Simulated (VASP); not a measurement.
# Zn3Se2 (R-3m) in VASP: further runs

The runs below take Zn3Se2 through single point, relaxation of cell and atoms, with PBE.

Program: VASP 6.6.1. These are calculated values, not measurements. Logs are shortened: lines on timing, memory, paths and dates and some standing lists are left out, and cuts for length are marked.

### 1 The cell of the first run

The structure is trigonal, space group R-3m (No. 166). The conventional cell has a = 3.772 Å, b = 3.772 Å, c = 23.633 Å, α = 90.00°, β = 90.00°, γ = 120.00°. Within 3.5 Å of Zn (site symmetry -3m) lie 6 Se at 2.68 Å. Within 3.5 Å of Zn (site symmetry 3m) lie 3 Se at 2.65 Å and 3 Zn at 2.80 Å. Within 3.5 Å of Se (site symmetry 3m) lie 6 Zn at 2.65 to 2.68 Å.

### 2 Single point, PBE

The input, INCAR:

```
PREC     = Accurate       # precision mode
ENCUT    = 520            # plane-wave cutoff, eV
EDIFF    = 1E-6           # SCF threshold, eV
ISMEAR   = 0              # smearing method
SIGMA    = 0.1            # smearing width, eV
LREAL    = F              # projectors in reciprocal space
LASPH    = T              # aspherical terms in the spheres
NELM     = 80             # most SCF steps
ALGO     = Normal         # electronic algorithm
ISIF     = 2              # what is computed and relaxed
LWAVE    = F              # write WAVECAR
LCHARG   = F              # write CHGCAR
GGA      = PE             # functional
NBANDS   = 32             # bands
```

The input, KPOINTS:

```
Automatic mesh
0
Gamma
  12 12 12
```

The input, POSCAR:

```
Zn3Se2
1.0
    1.8860326928      1.0889014829      7.8775088863
   -1.8860326928      1.0889014829      7.8775088863
    0.0000000000     -2.1778029658      7.8775088863
Zn Se
3 2
Direct
    0.0000000000      0.0000000000      0.0000000000
    0.2037986602      0.2037986602      0.2037986602
    0.7962013398      0.7962013398      0.7962013398
    0.3992234257      0.3992234257      0.3992234257
    0.6007765743      0.6007765743      0.6007765743
```

Potentials or basis: VASP PAW PBE potentials, release 64 (Zn, Se).

Command:

```sh
$ cat potpaw_PBE.64/Zn/POTCAR potpaw_PBE.64/Se/POTCAR > POTCAR
$ mpirun -np 1 vasp_std > vasp.out
```

OUTCAR:

```text
PREC = Accurate
   ENCUT = 520
   EDIFF = 1E-6
   ISMEAR = 0
   LREAL = F
   LASPH = T
   NELM = 80
   ISIF = 2
   GGA = PE

 ion  position               nearest neighbor table
   1  0.000  0.000  0.000-   5 2.68   5 2.68   4 2.68   4 2.68   5 2.68   4 2.68
   2  0.204  0.204  0.204-   5 2.65   5 2.65   5 2.65   3 2.80   3 2.80   3 2.80
   3  0.796  0.796  0.796-   4 2.65   4 2.65   4 2.65   2 2.80   2 2.80   2 2.80
   4  0.399  0.399  0.399-   3 2.65   3 2.65   3 2.65   1 2.68   1 2.68   1 2.68
   5  0.601  0.601  0.601-   2 2.65   2 2.65   2 2.65   1 2.68   1 2.68   1 2.68

  LATTYP: Found a trigonal (rhomboedric) cell.
 ALAT       =     8.1730026313
 COS(alpha) =     0.8934961882

  Lattice vectors:

 A1 = (   1.8860326928,   1.0889014829,   7.8775088863)
 A2 = (  -1.8860326928,   1.0889014829,   7.8775088863)
 A3 = (   0.0000000000,  -2.1778029658,   7.8775088863)

Analysis of symmetry for initial positions (statically):
=====================================================================
 Subroutine PRICEL returns:
 Original cell was already a primitive cell.

 Routine SETGRP: Setting up the symmetry group for a
 trigonal (rhombohedral) supercell.

 Subroutine GETGRP returns: Found 12 space group operations
 (whereof 12 operations were pure point group operations)
 out of a pool of 12 trial point group operations.

The static configuration has the point symmetry D_3d.

Analysis of symmetry for dynamics (positions and initial velocities):
=====================================================================
 Subroutine PRICEL returns:
 Original cell was already a primitive cell.

 Routine SETGRP: Setting up the symmetry group for a
 trigonal (rhombohedral) supercell.

 Subroutine GETGRP returns: Found 12 space group operations
 (whereof 12 operations were pure point group operations)
 out of a pool of 12 trial point group operations.

The dynamic configuration has the point symmetry D_3d.

 Subroutine INISYM returns: Found 12 space group operations
 (whereof 12 operations are pure point group operations),
 and found     1 'primitive' translations

----------------------------------------------------------------------------------------

                                     Primitive cell

  volume of cell :      97.0684

  direct lattice vectors                    reciprocal lattice vectors
     1.886032693  1.088901483  7.877508886     0.265106751  0.153059454  0.042314561
    -1.886032693  1.088901483  7.877508886    -0.265106751  0.153059454  0.042314561
     0.000000000 -2.177802966  7.877508886     0.000000000 -0.306118908  0.042314561

  length of vectors
     8.173002631  8.173002631  8.173002631     0.309029624  0.309029624  0.309029624

  position of ions in fractional coordinates (direct lattice)
     0.000000000  0.000000000  0.000000000
     0.203798660  0.203798660  0.203798660
     0.796201340  0.796201340  0.796201340
     0.399223426  0.399223426  0.399223426
     0.600776574  0.600776574  0.600776574

  ion indices of the primitive-cell ions
   primitive index   ion index
                 1           1
                 2           2
                 3           3
                 4           4
                 5           5

----------------------------------------------------------------------------------------

 KPOINTS: Automatic mesh

Automatic generation of k-mesh.
 Grid dimensions read from file:
 generate k-points for:   12   12   12

 Generating k-lattice:

  Cartesian coordinates                     Fractional coordinates (reciprocal lattice)
     0.022092229  0.012754955  0.003526213     0.083333333  0.000000000  0.000000000
    -0.022092229  0.012754955  0.003526213     0.000000000  0.083333333  0.000000000
     0.000000000 -0.025509909  0.003526213     0.000000000  0.000000000  0.083333333

  Length of vectors
     0.025752469  0.025752469  0.025752469

  Shift w.r.t. Gamma in fractional coordinates (k-lattice)
     0.000000000  0.000000000  0.000000000

 Subroutine IBZKPT returns following result:
 ===========================================

 Found    189 irreducible k-points:

 Following reciprocal coordinates:
            Coordinates               Weight
  0.000000  0.000000  0.000000      1.000000
  0.083333  0.000000 -0.000000      6.000000
  0.166667 -0.000000 -0.000000      6.000000
  0.250000 -0.000000 -0.000000      6.000000
  0.333333  0.000000 -0.000000      6.000000
  0.416667  0.000000  0.000000      6.000000
[... 16 lines left out ...]
  0.500000  0.166667 -0.000000     12.000000
 -0.416667  0.166667  0.000000     12.000000
 [... further k-points ...]
   k-points           NKPTS =    189   k-points in BZ     NKDIM =    189   number of bands    NBANDS=     32
   number of dos      NEDOS =    301   number of ions     NIONS =      5
   total plane-waves  NPLWV = 262144
   dimension x,y,z NGX =    64 NGY =   64 NGZ =   64
   dimension x,y,z NGXF=   128 NGYF=  128 NGZF=  128
   ions per type =               3   2
   NGX,Y,Z   is equivalent  to a cutoff of  13.02, 13.02, 13.02 a.u.
   NGXF,Y,Z  is equivalent  to a cutoff of  26.04, 26.04, 26.04 a.u.
 SYSTEM =  unknown system
   PREC   = accura    normal or accurate (medium, high low for compatibility)
   ISTART =      0    job   : 0-new  1-cont  2-samecut
   ICHARG =      2    charge: 1-file 2-atom 10-const
   ISPIN  =      1    spin polarized calculation?
   LNONCOLLINEAR =      F non collinear calculations
   LSORBIT =      F    spin-orbit coupling
   LASPH  =      T    aspherical Exc in radial PAW
   ENCUT  =  520.0 eV  38.22 Ry    6.18 a.u.  15.20 15.20 15.20*2*pi/ulx,y,z
   NELM   =     80;   NELMIN=  2; NELMDL= -5     # of ELM steps
   EDIFF  = 0.1E-05   stopping-criterion for ELM
   LREAL  =      F    real-space projection
   EDIFFG = 0.1E-04   stopping-criterion for IOM
   NSW    =      0    number of steps for IOM
   IBRION =     -1    ionic relax: 0-MD 1-quasi-New 2-CG
   NFREE  =      0    steps in history (QN), initial steepest desc. (CG)
   ISIF   =      2    stress and relaxation
   ISYM   =      2    0-nonsym 1-usesym 2-fastsym
   POTIM  = 0.5000    time-step for ionic-motion
   TEBEG  =    0.0;   TEEND  =   0.0 temperature during run
   PSTRESS=    0.0 pullay stress
   NELECT =      48.0000    total number of electrons
   NUPDOWN=      -1.0000    fix difference up-down
   EMIN   =  10.00;   EMAX   =-10.00  energy-range for DOS
   EFERMI =   0.00;   METHOD = LEGACY
   ISMEAR =     0;   SIGMA  =   0.10  broadening in eV -4-tet -1-fermi 0-gaus
   EFERMI_NEDOS =   21; number of points for ismear=-14 and -15
   IALGO  =     38    algorithm
   IMIX   =      4    mixing-type and parameters
     AMIX     =   0.40;   BMIX     =  1.00
     AMIX_MAG =   1.60;   BMIX_MAG =  1.00
  volume/ion in A,a.u.               =      19.41       131.01
  Fermi-wavevector in a.u.,A,eV,Ry     =   1.294581  2.446404 22.802551  1.675940
  Thomas-Fermi vector in A             =   2.426155
   LORBIT       =      0    0 simple, 1 ext, 2 COOP (PROOUT), +10 PAW based schemes
   GGA     = PE    functional components
   LHFCALC =     F    Hartree Fock is set to
   AEXX    =    0.0000 exact exchange contribution
   IVDW    =     0    specifies the selected vdW correction
   LEPSILON=     F    determine dielectric tensor
   LRPA    =     F    only Hartree local field effects (RPA)
 non-spin polarized calculation
 Gauss-broadening in eV      SIGMA  =   0.10
  energy-cutoff  :      520.00
  volume of cell :       97.07
 maximum number of plane-waves:      2633
 NGX is ok and might be reduce to    64

 number of electron      48.0000001 magnetization

 Free energy of the ion-electron system (eV)
  ---------------------------------------------------
  ext. energy  EPLUGINS =         0.00000000
  ---------------------------------------------------
  free energy    TOTEN  =       -11.59904573 eV

  energy without entropy =      -11.59240310  energy(sigma->0) =      -11.59572442

 E-fermi :   2.9730     XC(G=0): -10.3566

 val. band max:        2.9659426410   @ k =  -0.3333   0.3333   0.0000
 cond. band min:       2.9986204704   @ k =  -0.2500   0.0833   0.0833
 fundamental gap:      0.0326778294
 Fermi energy:         2.9730316561

 k-point     1 :       0.0000    0.0000    0.0000
  band No.  band energies     occupation
      1     -11.0503      2.00000
      2     -10.3024      2.00000
      3      -4.4585      2.00000
      4      -4.1828      2.00000
      5      -4.1828      2.00000
      6      -4.0470      2.00000
[... 24 lines left out ...]
     31       9.1520      0.00000
     32       9.5262      0.00000

 k-point     2 :       0.0833    0.0000   -0.0000
  band No.  band energies     occupation
      1     -10.9915      2.00000
      2     -10.2650      2.00000
      3      -4.3919      2.00000
      4      -4.1719      2.00000
      5      -4.1684      2.00000
      6      -4.0486      2.00000
[... 24 lines left out ...]
     31       9.6056      0.00000
     32       9.8203      0.00000

 k-point     3 :       0.1667   -0.0000   -0.0000
  band No.  band energies     occupation
      1     -10.8219      2.00000
      2     -10.1605      2.00000
      3      -4.2339      2.00000
      4      -4.1423      2.00000
      5      -4.1194      2.00000
      6      -4.0707      2.00000
[... 24 lines left out ...]
     31       9.6812      0.00000
     32      10.0974      0.00000

 k-point     4 :       0.2500   -0.0000   -0.0000
  band No.  band energies     occupation
      1     -10.5652      2.00000
      2     -10.0124      2.00000
      3      -4.1461      2.00000
      4      -4.1175      2.00000
      5      -4.1133      2.00000
      6      -4.0401      2.00000
[... 654 lines left out ...]
     31       9.9304      0.00000
     32      10.3409      0.00000

 k-point    23 :       0.5000    0.1667   -0.0000
  band No.  band energies     occupation
      1      -9.9116      2.00000
      2      -9.7230      2.00000
      3      -4.2329      2.00000
      4      -4.1202      2.00000
      5      -4.0792      2.00000
      6      -4.0608      2.00000
[... 24 lines left out ...]
     31       9.7995      0.00000
     32      11.1502      0.00000

 k-point    24 :      -0.4167    0.1667    0.0000
  band No.  band energies     occupation
      1      -9.8053      2.00000
      2      -9.7031      2.00000
      3      -4.2320      2.00000
      4      -4.1073      2.00000
      5      -4.0731      2.00000
      6      -4.0665      2.00000
[... 24 lines left out ...]
     31       9.7662      0.00000
     32      11.7742      0.00000

 [... further k-points ...]

------------------------ aborting loop because EDIFF is reached ----------------------------------------

  FORCE on cell =-STRESS in cart. coord.  units (eV):
  Direction    XX          YY          ZZ          XY          YZ          ZX
  --------------------------------------------------------------------------------------
  -------------------------------------------------------------------------------------
  Total        0.0922964      0.0922964      0.0710081      0.0000000      0.0000000      0.0000000
  in kB        1.5234115      1.5234115      1.1720349      0.0000000      0.0000000      0.0000000
  external PRESSURE =       1.4062860 kB  Pullay stress =       0.0000000 kB

 VOLUME and BASIS-vectors are now :
 -----------------------------------------------------------------------------
  energy-cutoff  :      520.00
  volume of cell :       97.07
      direct lattice vectors                 reciprocal lattice vectors
     1.886032693  1.088901483  7.877508886     0.265106751  0.153059454  0.042314561
    -1.886032693  1.088901483  7.877508886    -0.265106751  0.153059454  0.042314561
     0.000000000 -2.177802966  7.877508886     0.000000000 -0.306118908  0.042314561

 POSITION                                       TOTAL-FORCE (eV/Angst)
 -----------------------------------------------------------------------------------
      0.00000      0.00000      0.00000         0.000000     -0.000000     -0.000000
      0.00000      0.00000      4.81628         0.000000     -0.000000     -0.006473
      0.00000      0.00000     18.81625         0.000000      0.000000      0.006473
      0.00000      0.00000      9.43466         0.000000     -0.000000     -0.003410
      0.00000      0.00000     14.19787         0.000000     -0.000000      0.003410
 -----------------------------------------------------------------------------------
    total drift:                               -0.000000     -0.000000      0.000000

  FREE ENERGIE OF THE ION-ELECTRON SYSTEM (eV)
  ---------------------------------------------------
  free  energy   TOTEN  =       -11.5990457337 eV

  energy  without entropy=      -11.5924030982  energy(sigma->0) =      -11.59572442
```

It took 26 min on 1 thread of Intel Xeon Platinum 8559C (Emerald Rapids), shared host; peak memory 0.86 GiB.

Results:

| Property | Result |
| --- | --- |
| Free energy | -11.5990 eV |
| Pressure | 0.1 GPa |
| Largest force | 0.006 eV/Å |
| Band gap on the k mesh | zero (bands 24 and 25 overlap by 0.87 eV) |

Forces in eV/Å, atoms in the order of the input:
```
Zn   0.000  0.000  0.000
Zn   0.000  0.000 -0.006
Zn   0.000  0.000  0.006
Se   0.000  0.000 -0.003
Se   0.000  0.000  0.003
```

(Continued in part 2 of 2.)

The gap in the log of VASP goes by the Fermi energy; the results here count the filled bands.